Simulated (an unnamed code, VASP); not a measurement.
GaSb: VASP beside the unnamed code

File INCAR:

```
SYSTEM = GaSb
ALGO = Normal
EDIFF = 1E-6
ENCUT = 520
GGA = PE
ISIF = 2
ISMEAR = -1
LASPH = .TRUE.
LCHARG = .TRUE.
LELF = .TRUE.
LREAL = .FALSE.
LVHAR = .TRUE.
LWAVE = .FALSE.
NBANDS = 16
NELM = 100
PREC = Accurate
SIGMA = 0.02
```

Contents of KPOINTS:

```
k-points
0
G
  8 8 8
  0 0 0
```

Contents of POSCAR:

```
GaSb
1.0
   -0.1166137970      3.0719001529      3.0719001529
    3.0719001529     -0.1166137970      3.0719001529
    3.0719001529      3.0719001529     -0.1166137970
Ga Sb
1 1
Direct
   -0.0025213719     -0.0025213719     -0.0025213719
    0.2525213719      0.2525213719      0.2525213719
```

Input for the unnamed code:

```yaml
crystal:
  lattice:
    - [-0.116613797, 3.0719001529, 3.0719001529]
    - [3.0719001529, -0.116613797, 3.0719001529]
    - [3.0719001529, 3.0719001529, -0.116613797]
  atoms:
    - { symbol: Ga, position: [-0.0025213719, -0.0025213719, -0.0025213719] }
    - { symbol: Sb, position: [0.2525213719, 0.2525213719, 0.2525213719] }
kpoints:
  mp_grid: { grid: [8, 8, 8] }
  band_path:
    path:
      - [0.0, 0.0, 0.0]
      - [-0.5, -0.5, 0.0]
      - [-0.375, -0.375, 0.25]
      - [-0.375, 0.0, 0.375]
      - [0.0, 0.0, 0.5]
      - [-0.5, -0.25, 0.25]
      - [-0.029948, 0.0, 0.029948]
      - [0.5, 0.5, 0.5]
    npoints: 1
hamiltonian:
  xc: pbe
scf:
  occupations: { method: fermi_dirac, width: 0.02 }
  n_extra_bands: 4
output:
  forces: true
  stress: true
  eigenvalues: true
  write_density: true
  write_potential: true
  elf: true
  volumetric_format: npy
```

Change from the starting cell: epitaxial_111 strain +4.0%.

Alike in both runs: task single point; functional PBE; k mesh 8 × 8 × 8; occupations fermi-dirac, width 0.02 eV; no spin polarisation.

```csv
,VASP,unnamed code
version,VASP 6.6.1,unnamed code
potentials or method,"VASP PAW PBE potentials, release 64 (Ga_d, Sb)","plane waves, PAW"
plane-wave cutoff (eV),520,420
valence electrons in the cell,18,28
```

|  | VASP | unnamed code | unnamed code less VASP |
| --- | --- | --- | --- |
| pressure (GPa) | -0.8 | -0.8 | -0.07 |
| traceless stress, the component that is largest in VASP (GPa) | 1.25 | 1.25 | +0.001 |
| rms of the force components (eV/Å) | 0.038 | 0.036 | -0.0019 |

Atom by atom the forces differ by 0.002 eV/Å (rms over components). With one functional, cell and mesh, what is left measures potentials, basis and numerics. VASP's potentials hold 18 valence electrons a cell and the unnamed code's 28, so a difference there can come from the potentials and not from the codes.

Neither program's run includes spin-orbit coupling.

Cost of the runs:

- unnamed code: 3.2 s of wall time on 2 threads of an AMD EPYC 7R13 (Zen 3), started by `dft run input.yaml --threads 2 --pin off --max-ram 29491MiB --backend cpu --events-out ev --progress --plain --runs-dir out`.

Each run was timed once on a shared host, so it is rough. A time includes anything else that the run computed. The unnamed code was a development build. These times show the scale of the cost.
